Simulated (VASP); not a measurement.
# Ce2O (antifluorite type) (Fm-3m) in VASP: single point with PBE

Aim: the single point of Ce2O (antifluorite type) with PBE.

Program: VASP 6.6.1. These are calculated values, not measurements. Logs are shortened: lines on timing, memory, paths and dates and some standing lists are left out, and cuts for length are marked.

## (1) The cell of the first run

It takes space group Fm-3m (No. 225, cubic). Conventional cell: a = 6.077 Å, b = 6.077 Å, c = 6.077 Å, α = 90.00°, β = 90.00°, γ = 90.00°. Ce (site symmetry -43m) has 4 O at 2.63 Å and 6 Ce at 3.04 Å within 3.5 Å. O (site symmetry m-3m) has 8 Ce at 2.63 Å within 3.5 Å.

## (2) Single point, PBE

INCAR

```
SYSTEM = Ce2O
ALGO = Normal
EDIFF = 1E-6
ENCUT = 520
GGA = PE
ISIF = 2
ISMEAR = -1
LASPH = .TRUE.
LCHARG = .FALSE.
LREAL = .FALSE.
LWAVE = .FALSE.
NBANDS = 22
NELM = 60
PREC = Accurate
SIGMA = 0.06122561905347299
```

KPOINTS

```
k-points
0
G
  31 31 31
  0 0 0
```

POSCAR

```
Ce2O
1.0
    0.0000000000      3.0383495340      3.0383495340
    3.0383495340      0.0000000000      3.0383495340
    3.0383495340      3.0383495340      0.0000000000
Ce O
2 1
Direct
    0.2500000000      0.2500000000      0.2500000000
    0.7500000000      0.7500000000      0.7500000000
    0.0000000000      0.0000000000      0.0000000000
```

Potentials or basis: VASP PAW PBE potentials, release 64 (Ce, O).

On the command line:

```console
$ cat potpaw_PBE.64/Ce/POTCAR potpaw_PBE.64/O/POTCAR > POTCAR
$ mpirun -np 1 vasp_std > vasp.out
```

OUTCAR:

```text
SYSTEM = Ce2O
   EDIFF = 1E-6
   ENCUT = 520
   GGA = PE
   ISIF = 2
   ISMEAR = -1
   LASPH = .TRUE.
   LREAL = .FALSE.
   NELM = 60
   PREC = Accurate

 ion  position               nearest neighbor table
   1  0.250  0.250  0.250-   2 3.04   2 3.04   2 3.04   2 3.04   2 3.04   2 3.04
   2  0.750  0.750  0.750-   1 3.04   1 3.04   1 3.04   1 3.04   1 3.04   1 3.04
   3  0.000  0.000  0.000-

  LATTYP: Found a face centered cubic cell.
 ALAT       =     6.0766990680

  Lattice vectors:

 A1 = (   0.0000000000,   3.0383495340,   3.0383495340)
 A2 = (   3.0383495340,   0.0000000000,   3.0383495340)
 A3 = (   3.0383495340,   3.0383495340,   0.0000000000)

Analysis of symmetry for initial positions (statically):
=====================================================================
 Subroutine PRICEL returns:
 Original cell was already a primitive cell.

 Routine SETGRP: Setting up the symmetry group for a
 face centered cubic supercell.

 Subroutine GETGRP returns: Found 48 space group operations
 (whereof 48 operations were pure point group operations)
 out of a pool of 48 trial point group operations.

The static configuration has the point symmetry O_h .

Analysis of symmetry for dynamics (positions and initial velocities):
=====================================================================
 Subroutine PRICEL returns:
 Original cell was already a primitive cell.

 Routine SETGRP: Setting up the symmetry group for a
 face centered cubic supercell.

 Subroutine GETGRP returns: Found 48 space group operations
 (whereof 48 operations were pure point group operations)
 out of a pool of 48 trial point group operations.

The dynamic configuration has the point symmetry O_h .

 Subroutine INISYM returns: Found 48 space group operations
 (whereof 48 operations are pure point group operations),
 and found     1 'primitive' translations

----------------------------------------------------------------------------------------

                                     Primitive cell

  volume of cell :      56.0975

  direct lattice vectors                    reciprocal lattice vectors
     0.000000000  3.038349534  3.038349534    -0.164563028  0.164563028  0.164563028
     3.038349534  0.000000000  3.038349534     0.164563028 -0.164563028  0.164563028
     3.038349534  3.038349534  0.000000000     0.164563028  0.164563028 -0.164563028

  length of vectors
     4.296875118  4.296875118  4.296875118     0.285031526  0.285031526  0.285031526

  position of ions in fractional coordinates (direct lattice)
     0.250000000  0.250000000  0.250000000
[... 79 lines left out ...]
   NELM   =     60;   NELMIN=  2; NELMDL= -5     # of ELM steps
   EDIFF  = 0.1E-05   stopping-criterion for ELM
   LREAL  =      F    real-space projection
   EDIFFG = 0.1E-04   stopping-criterion for IOM
   NSW    =      0    number of steps for IOM
   IBRION =     -1    ionic relax: 0-MD 1-quasi-New 2-CG
   NFREE  =      0    steps in history (QN), initial steepest desc. (CG)
   ISIF   =      2    stress and relaxation
   ISYM   =      2    0-nonsym 1-usesym 2-fastsym
   POTIM  = 0.5000    time-step for ionic-motion
   TEBEG  =    0.0;   TEEND  =   0.0 temperature during run
   PSTRESS=    0.0 pullay stress
   NELECT =      30.0000    total number of electrons
   NUPDOWN=      -1.0000    fix difference up-down
   EMIN   =  10.00;   EMAX   =-10.00  energy-range for DOS
   EFERMI =   0.00;   METHOD = LEGACY
   ISMEAR =    -1;   SIGMA  =   0.06  broadening in eV -4-tet -1-fermi 0-gaus
   EFERMI_NEDOS =   21; number of points for ismear=-14 and -15
   IALGO  =     38    algorithm
   IMIX   =      4    mixing-type and parameters
     AMIX     =   0.40;   BMIX     =  1.00
     AMIX_MAG =   1.60;   BMIX_MAG =  1.00
  volume/ion in A,a.u.               =      18.70       126.19
  Fermi-wavevector in a.u.,A,eV,Ry     =   1.328824  2.511114 24.024809  1.765774
  Thomas-Fermi vector in A             =   2.458033
   LORBIT       =      0    0 simple, 1 ext, 2 COOP (PROOUT), +10 PAW based schemes
   GGA     = PE    functional components
   LHFCALC =     F    Hartree Fock is set to
   AEXX    =    0.0000 exact exchange contribution
   IVDW    =     0    specifies the selected vdW correction
   LEPSILON=     F    determine dielectric tensor
   LRPA    =     F    only Hartree local field effects (RPA)
 non-spin polarized calculation
  energy-cutoff  :      520.00
  volume of cell :       56.10
 maximum number of plane-waves:      1529
   NGX = 15   NGY = 15   NGZ = 15

 number of electron      30.0000006 magnetization

 Free energy of the ion-electron system (eV)
  ---------------------------------------------------
  ext. energy  EPLUGINS =         0.00000000
  ---------------------------------------------------
  free energy    TOTEN  =       -20.50445298 eV

  energy without entropy =      -20.39653887  energy(sigma->0) =      -20.45049592

 E-fermi :  10.1312     XC(G=0): -11.6480

 val. band max:       10.1300944342   @ k =  -0.4516   0.1935   0.0000
 cond. band min:      10.1312368853   @ k =   0.4194   0.1290   0.0000
 fundamental gap:      0.0011424511
 Fermi energy:        10.1312352117

 k-point     1 :       0.0000    0.0000    0.0000
  band No.  band energies     occupation
      1     -25.2043      2.00000
      2     -23.8033      2.00000
      3      -9.2256      2.00000
      4      -8.4236      2.00000
      5      -8.4236      2.00000
      6      -8.4236      2.00000
[... 589 lines left out ...]
     21      10.7021      0.00018
     22      10.7703      0.00006

 [... further k-points ...]

------------------------ aborting loop because EDIFF is reached ----------------------------------------

  FORCE on cell =-STRESS in cart. coord.  units (eV):
  Direction    XX          YY          ZZ          XY          YZ          ZX
  --------------------------------------------------------------------------------------
  -------------------------------------------------------------------------------------
  Total       -0.0853372     -0.0853372     -0.0853372     -0.0000000     -0.0000000      0.0000000
  in kB       -2.4372822     -2.4372822     -2.4372822     -0.0000000     -0.0000000      0.0000000
  external PRESSURE =      -2.4372822 kB  Pullay stress =       0.0000000 kB

 VOLUME and BASIS-vectors are now :
 -----------------------------------------------------------------------------
  energy-cutoff  :      520.00
  volume of cell :       56.10
      direct lattice vectors                 reciprocal lattice vectors
     0.000000000  3.038349534  3.038349534    -0.164563028  0.164563028  0.164563028
     3.038349534  0.000000000  3.038349534     0.164563028 -0.164563028  0.164563028
     3.038349534  3.038349534  0.000000000     0.164563028  0.164563028 -0.164563028

 POSITION                                       TOTAL-FORCE (eV/Angst)
 -----------------------------------------------------------------------------------
      1.51917      1.51917      1.51917        -0.000000     -0.000000      0.000000
      4.55752      4.55752      4.55752         0.000000      0.000000      0.000000
      0.00000      0.00000      0.00000        -0.000000      0.000000     -0.000000
 -----------------------------------------------------------------------------------
    total drift:                                0.000000     -0.000000      0.000000

  FREE ENERGIE OF THE ION-ELECTRON SYSTEM (eV)
  ---------------------------------------------------
  free  energy   TOTEN  =       -20.5044529754 eV

  energy  without entropy=      -20.3965388702  energy(sigma->0) =      -20.45049592
```

OSZICAR:

```text
N       E                     dE             d eps       ncg     rms          rms(c)
DAV:   1     0.301638473149E+03    0.30164E+03   -0.12175E+04 36000   0.176E+03
DAV:   2     0.210066615488E+02   -0.28063E+03   -0.27025E+03 55080   0.313E+02
DAV:   3    -0.192260555401E+02   -0.40233E+02   -0.39419E+02 47726   0.141E+02
DAV:   4    -0.216699912261E+02   -0.24439E+01   -0.23217E+01 70016   0.289E+01
DAV:   5    -0.218569919948E+02   -0.18700E+00   -0.17808E+00 58888   0.767E+00    0.186E+01
DAV:   6    -0.217807856841E+02    0.76206E-01   -0.31582E+01 51588   0.297E+01    0.102E+01
DAV:   7    -0.206658983345E+02    0.11149E+01   -0.17874E+01 63986   0.300E+01    0.107E+01
DAV:   8    -0.205559413363E+02    0.10996E+00   -0.12373E+00 57080   0.734E+00    0.567E+00
DAV:   9    -0.205021643698E+02    0.53777E-01   -0.82552E-01 69722   0.544E+00    0.787E-01
DAV:  10    -0.205058745238E+02   -0.37102E-02   -0.54338E-02 59350   0.151E+00    0.713E-01
DAV:  11    -0.205067396047E+02   -0.86508E-03   -0.80898E-03 66690   0.478E-01    0.791E-01
DAV:  12    -0.205044922507E+02    0.22474E-02   -0.29522E-02 60594   0.109E+00    0.257E-01
DAV:  13    -0.205044978201E+02   -0.55694E-05   -0.15038E-03 62976   0.298E-01    0.147E-01
DAV:  14    -0.205044973493E+02    0.47080E-06   -0.19274E-04 67050   0.825E-02    0.130E-01
DAV:  15    -0.205044690900E+02    0.28259E-04   -0.76231E-05 57386   0.654E-02    0.525E-02
DAV:  16    -0.205044556324E+02    0.13458E-04   -0.50435E-05 60500   0.456E-02    0.227E-02
DAV:  17    -0.205044529818E+02    0.26505E-05   -0.95710E-06 49778   0.185E-02    0.964E-03
DAV:  18    -0.205044529754E+02    0.64783E-08   -0.72325E-06 52840   0.148E-02
   1 F= -.20504453E+02 E0= -.20450496E+02  d E =-.107914E+00
```

It took 25 min on 1 thread of AMD EPYC (Zen 4), shared host; peak memory 0.99 GiB.

Results:

- Free energy: -20.5045 eV
- Pressure: -0.2 GPa
- Band gap on the k mesh: zero (bands 15 and 16 overlap by 0.10 eV)

Caveat: spin-orbit coupling is left out, which moves the levels of the heavy elements; the run has no spin polarisation; semilocal functionals describe open f shells poorly, which spoils levels, moments and volumes. With open d or f shells a metallic result of PBE can be an artefact of self-interaction; +U or a hybrid may open a gap.
